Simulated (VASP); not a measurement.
# Fe3N (P6_322) in VASP: further runs

Runs on Fe3N. Level: LDA+U. Tasks: single point.

All numbers are computed with VASP 6.6.1; they aren't measurements. Logs are shortened: lines on timing, memory, paths and dates and some standing lists are left out, and cuts for length are marked.

## (1) The cell of the first run

It takes space group P6_322 (No. 182, hexagonal). Conventional cell: a = 4.789 Å, b = 4.789 Å, c = 4.410 Å, α = 90.00°, β = 90.00°, γ = 120.00°. Within 2.6 Å of Fe (site symmetry 2) lie 2 N at 1.94 Å. Within 2.6 Å of N (site symmetry 32) lie 6 Fe at 1.94 Å.

## (2) Single point, LDA+U, collinear spin, ferromagnetic start

Input file INCAR:

```
ALGO     = Normal         # electronic algorithm
EDIFF    = 1E-7           # SCF threshold, eV
ENCUT    = 520            # plane-wave cutoff, eV
GGA      = CA             # functional
ISIF     = 2              # what is computed and relaxed
ISMEAR   = 0              # smearing method
ISPIN    = 2              # spin polarisation
LASPH    = T              # aspherical terms in the spheres
LCHARG   = F              # write CHGCAR
LDAU     = T              # DFT+U
LDAUJ    = 0 0          
LDAUL    = 2 -1           # shell
LDAUPRINT= 1            
LDAUTYPE = 2            
LDAUU    = 4.9 0          # U, eV
LMAXMIX  = 4              # l up to which the mixer works
LORBIT   = 11             # projections on sites
LREAL    = F              # projectors in reciprocal space
LWAVE    = F              # write WAVECAR
MAGMOM   = 3.05 3.05 3.05 3.05 3.05 3.05 0.07 0.07 # initial moments
NBANDS   = 43             # bands
NELM     = 150            # most SCF steps
PREC     = Accurate       # precision mode
SIGMA    = 0.03           # smearing width, eV
```

Input file KPOINTS:

```
k-points
0
Gamma
  5 5 5
```

Input file POSCAR:

```
Fe3N
1.0
    4.7890018800      0.0000000000      0.0000000000
   -2.3945009400      4.1473972900      0.0000000000
    0.0000000000      0.0000000000      4.4100000000
Fe N
6 2
Direct
    0.3333000000      0.3333000000      0.0000000000
    0.6667000000      0.0000000000      0.0000000000
    0.0000000000      0.6667000000      0.0000000000
    0.6667000000      0.6667000000      0.5000000000
    0.0000000000      0.3333000000      0.5000000000
    0.3333000000      0.0000000000      0.5000000000
    0.3333333300      0.6666666700      0.2500000000
    0.6666666700      0.3333333300      0.7500000000
```

Potentials or basis: VASP PAW LDA potentials, release 64 (Fe, N).

Launch:

```
> cat potpaw_LDA.64/Fe/POTCAR potpaw_LDA.64/N/POTCAR > POTCAR
> mpirun -np 1 vasp_std > vasp.out
```

OUTCAR:

```text
EDIFF = 1E-7
   ENCUT = 520
   GGA = CA
   ISIF = 2
   ISMEAR = 0
   ISPIN = 2
   LASPH = T
   LORBIT = 11
   LREAL = F
   NELM = 150
   PREC = Accurate

 ion  position               nearest neighbor table
   1  0.333  0.333  0.000-   8 1.94   7 1.94   5 2.72   5 2.72   6 2.72   6 2.72   4 2.72   4 2.72
                             2 2.76   3 2.76   2 2.77   3 2.77   3 2.77   2 2.77
   2  0.667  0.000  0.000-   8 1.94   7 1.94   4 2.72   5 2.72   4 2.72   5 2.72   6 2.72   6 2.72
                             1 2.76   3 2.76   3 2.77   1 2.77   1 2.77   3 2.77
   3  0.000  0.667  0.000-   7 1.94   8 1.94   4 2.72   4 2.72   6 2.72   6 2.72   5 2.72   5 2.72
                             2 2.76   1 2.76   2 2.77   1 2.77   1 2.77   2 2.77
   4  0.667  0.667  0.500-   7 1.94   8 1.94   3 2.72   3 2.72   2 2.72   2 2.72   1 2.72   1 2.72
                             6 2.76   5 2.76   6 2.77   5 2.77   5 2.77   6 2.77
   5  0.000  0.333  0.500-   8 1.94   7 1.94   1 2.72   1 2.72   2 2.72   2 2.72   3 2.72   3 2.72
                             6 2.76   4 2.76   6 2.77   4 2.77   4 2.77   6 2.77
   6  0.333  0.000  0.500-   7 1.94   8 1.94   1 2.72   3 2.72   1 2.72   3 2.72   2 2.72   2 2.72
                             5 2.76   4 2.76   5 2.77   4 2.77   5 2.77   4 2.77
   7  0.333  0.667  0.250-   3 1.94   6 1.94   2 1.94   5 1.94   4 1.94   1 1.94
   8  0.667  0.333  0.750-   5 1.94   2 1.94   6 1.94   3 1.94   1 1.94   4 1.94

  LATTYP: Found a hexagonal cell.
 ALAT       =     4.7890018800
 C/A-ratio  =     0.9208599434

  Lattice vectors:

 A1 = (   4.7890018800,   0.0000000000,   0.0000000000)
 A2 = (  -2.3945009400,   4.1473972900,   0.0000000000)
 A3 = (   0.0000000000,   0.0000000000,   4.4100000000)

Analysis of symmetry for initial positions (statically):
=====================================================================
 Subroutine PRICEL returns:
 Original cell was already a primitive cell.

 Routine SETGRP: Setting up the symmetry group for a
 hexagonal supercell.

 Subroutine GETGRP returns: Found 12 space group operations
 (whereof  6 operations were pure point group operations)
 out of a pool of 24 trial point group operations.

The static configuration has the point symmetry D_3 .
 The point group associated with its full space group is D_6 .

Analysis of symmetry for dynamics (positions and initial velocities):
=====================================================================
 Subroutine PRICEL returns:
 Original cell was already a primitive cell.

 Routine SETGRP: Setting up the symmetry group for a
 hexagonal supercell.

 Subroutine GETGRP returns: Found 12 space group operations
 (whereof  6 operations were pure point group operations)
 out of a pool of 24 trial point group operations.

The dynamic configuration has the point symmetry D_3 .
 The point group associated with its full space group is D_6 .

Analysis of structural, dynamic, and magnetic symmetry:
=====================================================================
 Subroutine PRICEL returns:
 Original cell was already a primitive cell.

 Routine SETGRP: Setting up the symmetry group for a
 hexagonal supercell.

 Subroutine GETGRP returns: Found 12 space group operations
 (whereof  6 operations were pure point group operations)
 out of a pool of 24 trial point group operations.

The overall configuration has the point symmetry D_3 .
 The point group associated with its full space group is D_6 .

 Subroutine INISYM returns: Found 12 space group operations
 (whereof  6 operations are pure point group operations),
 and found     1 'primitive' translations

----------------------------------------------------------------------------------------

                                     Primitive cell

  volume of cell :      87.5909

  direct lattice vectors                    reciprocal lattice vectors
     4.789001880  0.000000000  0.000000000     0.208811779  0.120557536  0.000000000
    -2.394500940  4.147397290  0.000000000     0.000000000  0.241115073  0.000000000
     0.000000000  0.000000000  4.410000000     0.000000000  0.000000000  0.226757370

  length of vectors
     4.789001880  4.789001883  4.410000000     0.241115073  0.241115073  0.226757370

  position of ions in fractional coordinates (direct lattice)
     0.333300000  0.333300000  0.000000000
     0.666700000  0.000000000  0.000000000
     0.000000000  0.666700000  0.000000000
     0.666700000  0.666700000  0.500000000
     0.000000000  0.333300000  0.500000000
[... 85 lines left out ...]
   TEBEG  =    0.0;   TEEND  =   0.0 temperature during run
   PSTRESS=    0.0 pullay stress
   NELECT =      58.0000    total number of electrons
   NUPDOWN=      -1.0000    fix difference up-down
   EMIN   =  10.00;   EMAX   =-10.00  energy-range for DOS
   EFERMI =   0.00;   METHOD = LEGACY
   ISMEAR =     0;   SIGMA  =   0.03  broadening in eV -4-tet -1-fermi 0-gaus
[... 38 lines left out ...]
  o =  0.9362  v = -0.0000 -0.9334  0.3339  0.0000 -0.1313  0.0000  0.0000  0.0000  0.0000  0.0000      0.0000  0.0000  0.0000  0.0000  0.0000  0.0000  0.0000  0.0000  0.0000  0.0000
  o =  0.9495  v = -0.5084  0.0000 -0.0000  0.8611  0.0000  0.0000  0.0000  0.0000  0.0000  0.0000      0.0000  0.0000  0.0000  0.0000  0.0000  0.0000  0.0000  0.0000  0.0000  0.0000
  o =  0.9543  v =  0.0000 -0.2922 -0.4950 -0.0000  0.8183  0.0000  0.0000  0.0000  0.0000  0.0000      0.0000  0.0000  0.0000  0.0000  0.0000  0.0000  0.0000  0.0000  0.0000  0.0000
  o =  0.9642  v =  0.8611  0.0000 -0.0000  0.5084 -0.0000  0.0000  0.0000  0.0000  0.0000  0.0000      0.0000  0.0000  0.0000  0.0000  0.0000  0.0000  0.0000  0.0000  0.0000  0.0000
  o =  0.9677  v = -0.0000 -0.2082 -0.8022 -0.0000 -0.5596  0.0000  0.0000  0.0000  0.0000  0.0000      0.0000  0.0000  0.0000  0.0000  0.0000  0.0000  0.0000  0.0000  0.0000  0.0000

 number of electron      58.0000003 magnetization      18.7011256

 Free energy of the ion-electron system (eV)
  ---------------------------------------------------
  ext. energy  EPLUGINS =         0.00000000
  ---------------------------------------------------
  free energy    TOTEN  =       -51.09745660 eV

  energy without entropy =      -51.09478775  energy(sigma->0) =      -51.09612217

 E-fermi :   6.2718     XC(G=0): -12.8352

 val. band max:        6.2691294338   @ k =   0.4000   0.0000   0.0000
 cond. band min:       6.2723204197   @ k =   0.2000   0.0000   0.0000
 fundamental gap:      0.0031909859
 Fermi energy:         6.2717724353

 spin component 1

 k-point     1 :       0.0000    0.0000    0.0000
  band No.  band energies     occupation
      1     -10.8479      1.00000
      2      -9.6952      1.00000
      3      -2.6394      1.00000
      4      -2.0754      1.00000
      5      -2.0754      1.00000
      6      -1.5329      1.00000
[... 649 lines left out ...]
     40       7.6304      0.00000
     41       8.9964      0.00000
 Fermi energy:         6.2717724353

 spin component 2

 k-point     1 :       0.0000    0.0000    0.0000
  band No.  band energies     occupation
      1     -10.2414      1.00000
      2      -9.0580      1.00000
      3      -0.6711      1.00000
      4       0.1648      1.00000
      5       0.1648      1.00000
      6       0.3284      1.00000
[... 649 lines left out ...]
     40      10.7114      0.00000
     41      11.1419      0.00000
 [bands above 41 left out]

------------------------ aborting loop because EDIFF is reached ----------------------------------------

  FORCE on cell =-STRESS in cart. coord.  units (eV):
  Direction    XX          YY          ZZ          XY          YZ          ZX
  --------------------------------------------------------------------------------------
  -------------------------------------------------------------------------------------
  Total       -2.0080459     -2.0080459      1.3257937      0.0000000      0.0000000      0.0000000
  in kB      -36.7303422    -36.7303422     24.2508681      0.0000000      0.0000000      0.0000000
  external PRESSURE =     -16.4032721 kB  Pullay stress =       0.0000000 kB

 VOLUME and BASIS-vectors are now :
 -----------------------------------------------------------------------------
  energy-cutoff  :      520.00
  volume of cell :       87.59
      direct lattice vectors                 reciprocal lattice vectors
     4.789001880  0.000000000  0.000000000     0.208811779  0.120557536  0.000000000
    -2.394500940  4.147397290  0.000000000     0.000000000  0.241115073  0.000000000
     0.000000000  0.000000000  4.410000000     0.000000000  0.000000000  0.226757370

 POSITION                                       TOTAL-FORCE (eV/Angst)
 -----------------------------------------------------------------------------------
      0.79809      1.38233      0.00000        -0.489621     -0.848048      0.000000
      3.19283      0.00000      0.00000         0.979242      0.000000      0.000000
     -1.59641      2.76507      0.00000        -0.489621      0.848048      0.000000
      1.59641      2.76507      2.20500         0.489621      0.848048      0.000000
     -0.79809      1.38233      2.20500         0.489621     -0.848048     -0.000000
      1.59617      0.00000      2.20500        -0.979242      0.000000      0.000000
     -0.00000      2.76493      1.10250        -0.000000      0.000000      0.000000
      2.39450      1.38247      3.30750        -0.000000      0.000000      0.000000
 -----------------------------------------------------------------------------------
    total drift:                               -0.000014      0.000006     -0.000003

  FREE ENERGIE OF THE ION-ELECTRON SYSTEM (eV)
  ---------------------------------------------------
  free  energy   TOTEN  =       -51.0974566011 eV

  energy  without entropy=      -51.0947877467  energy(sigma->0) =      -51.09612217

 total charge

# of ion       s       p       d       tot
------------------------------------------
    1        0.426   0.539   6.275   7.240
    2        0.426   0.539   6.275   7.240
    3        0.426   0.539   6.275   7.240
    4        0.426   0.539   6.275   7.240
    5        0.426   0.539   6.275   7.240
    6        0.426   0.539   6.275   7.240
    7        1.230   2.511   0.000   3.740
    8        1.230   2.511   0.000   3.740
--------------------------------------------------
tot          5.014   8.258  37.647  50.920

 magnetization (x)

# of ion       s       p       d       tot
------------------------------------------
    1        0.001  -0.030   3.236   3.207
    2        0.001  -0.030   3.236   3.207
    3        0.001  -0.030   3.236   3.207
    4        0.001  -0.030   3.236   3.207
    5        0.001  -0.030   3.236   3.207
    6        0.001  -0.030   3.236   3.207
    7        0.004   0.061   0.000   0.065
    8        0.004   0.061   0.000   0.065
--------------------------------------------------
tot          0.013  -0.056  19.415  19.372
```

It took 15 min on 1 thread of Intel Xeon Platinum 8259CL at 2.50GHz (Skylake/Cascade Lake), shared host; peak memory 0.22 GiB.

Results:

```yaml
Free_energy: -51.0975 eV
Pressure: -1.6 GPa
Largest_force: 0.979 eV/Å
Net_moment: 18.70 μB per cell
Site_moments: Fe +3.21; N +0.07 μB
Valence_electrons_inside_the_program's_atomic_spheres: Fe 7.24; N 3.74
```

Forces on the atoms (eV/Å):
```
Fe  -0.490 -0.848  0.000
Fe   0.979  0.000  0.000
Fe  -0.490  0.848  0.000
Fe   0.490  0.848  0.000
Fe   0.490 -0.848  0.000
Fe  -0.979  0.000  0.000
N    0.000  0.000  0.000
N    0.000  0.000  0.000
```

Eigenvalues of the final occupation matrices:
| site | spin | trace | eigenvalues |
| --- | --- | --- | --- |
| site 1 d | 1 | 4.77 | 0.94 0.95 0.95 0.96 0.97 |
| site 1 d | 2 | 1.53 | 0.14 0.19 0.32 0.36 0.53 |
| site 2 d | 1 | 4.77 | 0.94 0.95 0.95 0.96 0.97 |
| site 2 d | 2 | 1.53 | 0.14 0.19 0.32 0.36 0.53 |
| site 3 d | 1 | 4.77 | 0.94 0.95 0.95 0.96 0.97 |
| site 3 d | 2 | 1.53 | 0.14 0.19 0.32 0.36 0.53 |
| site 4 d | 1 | 4.77 | 0.94 0.95 0.95 0.96 0.97 |
| site 4 d | 2 | 1.53 | 0.14 0.19 0.32 0.36 0.53 |
| site 5 d | 1 | 4.77 | 0.94 0.95 0.95 0.96 0.97 |
| site 5 d | 2 | 1.53 | 0.14 0.19 0.32 0.36 0.53 |
| site 6 d | 1 | 4.77 | 0.94 0.95 0.95 0.96 0.97 |
| site 6 d | 2 | 1.53 | 0.14 0.19 0.32 0.36 0.53 |

Caveat: the stress differs along the axes, from -4 to 2 GPa; the run started ferromagnetic, and an antiferromagnetic order may lie lower in energy. The state reached can hang on the start; a lower one may exist.

## (3) Single point, LDA+U, collinear spin, antiferromagnetic start

Input file INCAR:

```
SYSTEM = Fe3N
PREC = Accurate
ENCUT = 520
EDIFF = 1E-6
ISMEAR = 0
SIGMA = 0.03
LREAL = .FALSE.
LASPH = .TRUE.
NELM = 150
ALGO = Normal
ISIF = 2
LWAVE = .FALSE.
LCHARG = .TRUE.
ISPIN = 2
MAGMOM = 4 4 4 -4 -4 -4 0 0
LORBIT = 11
LMAXMIX = 4
LDAU = .TRUE.
LDAUTYPE = 2
LDAUL = 2 -1
LDAUU = 4.9 0
LDAUJ = 0 0
LDAUPRINT = 1
GGA = CA
LELF = .TRUE.
LVHAR = .TRUE.
NBANDS = 43
```

Input file KPOINTS:

```
Automatic mesh
0
G
  5 5 5
  0 0 0
```

POSCAR is that of step 2.

Potentials or basis: VASP PAW LDA potentials, release 64 (Fe, N).

Launch:

```
> cat potpaw_LDA.64/Fe/POTCAR potpaw_LDA.64/N/POTCAR > POTCAR
> mpirun -np 1 vasp_std > vasp.out
```

It took 6.7 min on 1 thread of Intel Xeon Platinum 8259CL at 2.50GHz (Skylake/Cascade Lake), shared host; peak memory 0.22 GiB.

Results (log left out):

| Quantity | Value |
| --- | --- |
| Free energy | -51.4627 eV |
| Pressure | 2.5 GPa |
| Largest force | 0.081 eV/Å |
| Band gap on the k mesh | zero (filled and empty bands overlap) |
| Net moment | 0.00 μB per cell |
| Site moments | Fe +3.07, -3.07 (each value once); N +0.00 μB |
| Valence electrons inside the program's atomic spheres | Fe 7.29; N 3.74 |

Forces in eV/Å, atoms in the order of the input:
```
Fe  -0.041 -0.070  0.000
Fe   0.081  0.000  0.000
Fe  -0.041  0.070  0.000
Fe   0.041  0.070  0.000
Fe   0.041 -0.070  0.000
Fe  -0.081  0.000  0.000
N    0.000  0.000  0.000
N    0.000  0.000  0.000
```

Stress tensor (GPa, compression positive):
```
-0.04  0.00  0.00
 0.00 -0.04  0.00
 0.00  0.00  7.57
```

Levels at points of the mesh, in eV from the Fermi level:
Spin up:
| k point | band 27 | band 28 | band 29 | band 30 | band 31 | band 32 |
| --- | --- | --- | --- | --- | --- | --- |
| (0.00, 0.00, 0.00) | -1.01 | 0.07 | 0.27 | 0.53 | 0.53 | 1.16 |
Spin down:
| k point | band 25 | band 26 | band 27 | band 28 | band 29 | band 30 | band 31 | band 32 | band 33 | band 34 |
| --- | --- | --- | --- | --- | --- | --- | --- | --- | --- | --- |
| (0.00, 0.00, 0.00) | -1.40 | -1.40 | -1.01 | 0.07 | 0.27 | 0.53 | 0.53 | 1.16 | 1.16 | 1.73 |

Eigenvalues of the final occupation matrices:
| site | spin | trace | eigenvalues |
| --- | --- | --- | --- |
| site 1 d | 1 | 4.70 | 0.92 0.92 0.94 0.95 0.96 |
| site 1 d | 2 | 1.68 | 0.06 0.11 0.20 0.47 0.85 |
| site 2 d | 1 | 4.70 | 0.92 0.92 0.94 0.95 0.96 |
| site 2 d | 2 | 1.68 | 0.06 0.11 0.20 0.47 0.85 |
| site 3 d | 1 | 4.70 | 0.92 0.92 0.94 0.95 0.96 |
| site 3 d | 2 | 1.68 | 0.06 0.11 0.20 0.47 0.85 |
| site 4 d | 1 | 1.68 | 0.06 0.11 0.20 0.47 0.85 |
| site 4 d | 2 | 4.70 | 0.92 0.92 0.94 0.95 0.96 |
| site 5 d | 1 | 1.68 | 0.06 0.11 0.20 0.47 0.85 |
| site 5 d | 2 | 4.70 | 0.92 0.92 0.94 0.95 0.96 |
| site 6 d | 1 | 1.68 | 0.06 0.11 0.20 0.47 0.85 |
| site 6 d | 2 | 4.70 | 0.92 0.92 0.94 0.95 0.96 |

Caveat: the stress differs along the axes, from -0 to 8 GPa; the antiferromagnetic order is the one typed at the start, and another may lie lower. The state reached can hang on the start; a lower one may exist.

## (4) Single point, LDA+U, collinear spin, ferrimagnetic start

Input file INCAR:

```
SYSTEM = Fe3N
ALGO = Normal ; EDIFF = 1E-7
ENCUT = 520 ; GGA = CA
ISIF = 2 ; ISMEAR = 0
ISPIN = 2 ; LASPH = .True.
LCHARG = .False. ; LDAU = .True.
LDAUJ = 0 0 ; LDAUL = 2 -1
LDAUPRINT = 1 ; LDAUTYPE = 2
LDAUU = 4.9 0 ; LMAXMIX = 4
LORBIT = 11 ; LREAL = .False.
LWAVE = .False. ; MAGMOM = 4 -4 -4 4 -4 -4 0 0
NBANDS = 43 ; NELM = 150
PREC = Accurate ; SIGMA = 0.03
```

Input file KPOINTS:

```
k-points
0
Gamma
  5 5 5
  0 0 0
```

POSCAR is that of step 3.

Launch:

```
> cat potpaw_LDA.64/Fe/POTCAR potpaw_LDA.64/N/POTCAR > POTCAR
> mpirun -np 1 vasp_std > vasp.out
```

It took 12 min on 1 thread of Intel Xeon Platinum 8259CL at 2.50GHz (Skylake/Cascade Lake), shared host; peak memory 0.28 GiB.

The run converged. Its results:

| Quantity | Value |
| --- | --- |
| Free energy | -51.6311 eV |
| Pressure | 1.7 GPa |
| Largest force | 0.599 eV/Å |
| Net moment | -5.93 μB per cell |
| Site moments | Fe +3.05, -3.06 (each value once); N +0.00 μB |
| Valence electrons inside the program's atomic spheres | Fe 7.30, 7.29 (each value once); N 3.73 |

Forces on the atoms (eV/Å):
```
Fe  -0.033 -0.057  0.000
Fe  -0.342  0.151  0.468
Fe   0.302 -0.221 -0.468
Fe   0.033  0.057  0.000
Fe  -0.302  0.221 -0.468
Fe   0.342 -0.151  0.468
N    0.314 -0.181  0.000
N   -0.314  0.181  0.000
```

Stress tensor (GPa, compression positive):
```
-2.06  4.04  0.00
 4.04  2.61  0.00
 0.00  0.00  4.57
```

Levels at points of the mesh, in eV from the Fermi level:
Spin up:
| k point | band 24 | band 25 | band 26 | band 27 | band 28 | band 29 |
| --- | --- | --- | --- | --- | --- | --- |
| (0.00, 0.00, 0.00) | -1.25 | -0.98 | -0.19 | 0.05 | 0.53 | 1.04 |
Spin down:
```
           k point  band 30  band 31  band 32  band 33  band 34  band 35
(0.00, 0.00, 0.00)    -1.59    -1.16    -0.80     0.39     1.06     1.40
```

Eigenvalues of the final occupation matrices:
| site | spin | trace | eigenvalues |
| --- | --- | --- | --- |
| site 1 d | 1 | 4.67 | 0.92 0.93 0.93 0.94 0.96 |
| site 1 d | 2 | 1.70 | 0.05 0.09 0.20 0.48 0.89 |
| site 2 d | 1 | 1.67 | 0.07 0.12 0.18 0.48 0.82 |
| site 2 d | 2 | 4.71 | 0.93 0.93 0.94 0.95 0.96 |
| site 3 d | 1 | 1.67 | 0.07 0.12 0.18 0.48 0.82 |
| site 3 d | 2 | 4.71 | 0.93 0.93 0.94 0.95 0.96 |
| site 4 d | 1 | 4.67 | 0.92 0.93 0.93 0.94 0.96 |
| site 4 d | 2 | 1.70 | 0.05 0.09 0.20 0.48 0.89 |
| site 5 d | 1 | 1.67 | 0.07 0.12 0.18 0.48 0.82 |
| site 5 d | 2 | 4.71 | 0.93 0.93 0.94 0.95 0.96 |
| site 6 d | 1 | 1.67 | 0.07 0.12 0.18 0.48 0.82 |
| site 6 d | 2 | 4.71 | 0.93 0.93 0.94 0.95 0.96 |

Caveat: the stress differs along the axes, from -2 to 5 GPa.

## (5) Summary

| spin | gap on the mesh (eV) | pressure (GPa) | moment (μB) | largest force (eV/Å) |
| --- | --- | --- | --- | --- |
| collinear, ferromagnetic start | none | -1.6 | 18.70 | 0.98 |
| collinear, antiferromagnetic start | none | 2.5 | 0.00 | 0.08 |
| collinear, ferrimagnetic start | none | 1.7 | 5.93 | 0.60 |

Alike in all rows: task single point; level LDA+U; potentials or basis VASP PAW LDA potentials, release 64 (Fe, N); Fe d U = 4.9 eV; cell as given; k mesh 5 × 5 × 5; cutoff (eV) 520; smearing gaussian 0.03 eV.

Caveats: the stress differs along the axes, from -4 to 2 GPa (at least some runs); the run started ferromagnetic, and an antiferromagnetic order may lie lower in energy (at least some runs); the stress differs along the axes, from -0 to 8 GPa (at least some runs); the antiferromagnetic order is the one typed at the start, and another may lie lower (at least some runs); the stress differs along the axes, from -2 to 5 GPa (at least some runs).

Absolute energies hang on the potentials; compare differences alone.

The gap in the log of VASP goes by the Fermi energy; the results here count the filled bands.